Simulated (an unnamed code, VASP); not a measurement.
# Two plane-wave programs on Zr4MoS2

Contents of INCAR:

```
SYSTEM = Zr4MoS2
ALGO = Normal
DIPOL = 0.5 0.5 0.516
EDIFF = 1E-6
ENCUT = 400
GGA = PS
GGA_COMPAT = .FALSE.
IDIPOL = 3
ISIF = 2
ISMEAR = 1
IVDW = 12
LASPH = .TRUE.
LCHARG = .FALSE.
LDIPOL = .TRUE.
LREAL = .FALSE.
LWAVE = .FALSE.
NBANDS = 46
NELM = 120
NELMDL = -8
PREC = Accurate
SIGMA = 0.1
```

File KPOINTS:

```
k-points
0
G
  18 18 1
  0 0 0
```

POSCAR

```
Zr4MoS2
1.0
    3.1168845887      0.0000000000      0.0000000000
   -1.5584422944      2.6993012344      0.0000000000
    0.0000000000      0.0000000000     27.5647232370
Zr S Mo
4 2 1
Direct
    0.6666666667      0.3333333333      0.2539477701
    0.3333333333      0.6666666667      0.3428702477
    0.6666666667      0.3333333333      0.4371551422
    0.3333333333      0.6666666667      0.5302389002
    0.3333333333      0.6666666667      0.6239583430
    0.3333333333      0.6666666667      0.7386582931
    1.0000000000      0.0000000000      0.6821252745
```

Input for the unnamed code:

```yaml
crystal:
  lattice:
    - [3.1168845887, 0.0, 0.0]
    - [-1.5584422944, 2.6993012344, 0.0]
    - [0.0, 0.0, 27.564723237]
  atoms:
    - { symbol: Zr, position: [0.6666666667, 0.3333333333, 0.2539477701] }
    - { symbol: Zr, position: [0.3333333333, 0.6666666667, 0.3428702477] }
    - { symbol: Zr, position: [0.6666666667, 0.3333333333, 0.4371551422] }
    - { symbol: Zr, position: [0.3333333333, 0.6666666667, 0.5302389002] }
    - { symbol: S, position: [0.3333333333, 0.6666666667, 0.623958343] }
    - { symbol: Mo, position: [1.0, 0.0, 0.6821252745] }
    - { symbol: S, position: [0.3333333333, 0.6666666667, 0.7386582931] }
basis:
  ecutwfc: 420
kpoints:
  mp_grid: { grid: [18, 18, 1] }
hamiltonian:
  xc: pbesol
  dispersion: d3bj
  pseudopotentials: { kind: paw, paw: { folder: soft_1 } }
scf:
  occupations: { method: methfessel_paxton, width: 0.1 }
  n_extra_bands: 8
  max_iter: 160
output:
  forces: true
  eigenvalues: true
  write_density: true
  write_potential: true
  elf: true
  volumetric_format: npy
efield:
  axis: 3
  dipole_correction: true
```

Alike in both runs: task single point; functional PBEsol; dispersion D3(BJ); k mesh 18 × 18 × 1; occupations methfessel-paxton of order 1, width 0.1 eV; no spin polarisation.

|  | VASP | unnamed code |
| --- | --- | --- |
| version | VASP 6.6.1 | unnamed code |
| potentials or method | VASP PAW PBE potentials, release 64 (Zr_sv, S, Mo_sv), cutoff 400 eV | scalar-relativistic, plane waves, PAW |
| valence electrons in the cell | 74 | 74 |

|  | VASP | unnamed code | unnamed code less VASP |
| --- | --- | --- | --- |
| gap on the k mesh at the Fermi level (eV) | none | none | - |
| rms of the force components (eV/Å) | 0.011 | 0.007 | -0.0039 |

VASP's potentials were made for PBE, not for PBEsol, and the unnamed code warns of the same on its side. A gap of «none» marks a metal or a gap that the smearing closes. The unnamed code's warnings: vacuum density over bound, xc potential rough in thin density.

Cost of the runs:

|  | unnamed code | VASP |
| --- | --- | --- |
| wall time | 33 s | not given |
| run on | 2 threads | 1 core |
| processor | Intel Xeon Platinum 8259CL (Skylake/Cascade Lake) | Intel Xeon 8259CL |
| launch command | `dft run input.yaml --threads 2 --pin off --max-ram 5120MiB --backend cpu --events-out ev --progress --plain --runs-dir out` | `mpirun -np 1 vasp_std > vasp.out` |

Each time is that of a single run on a shared host, so it is rough. A run may also have computed things that aren't shown. The unnamed code was a development build. These times show the scale of the cost.
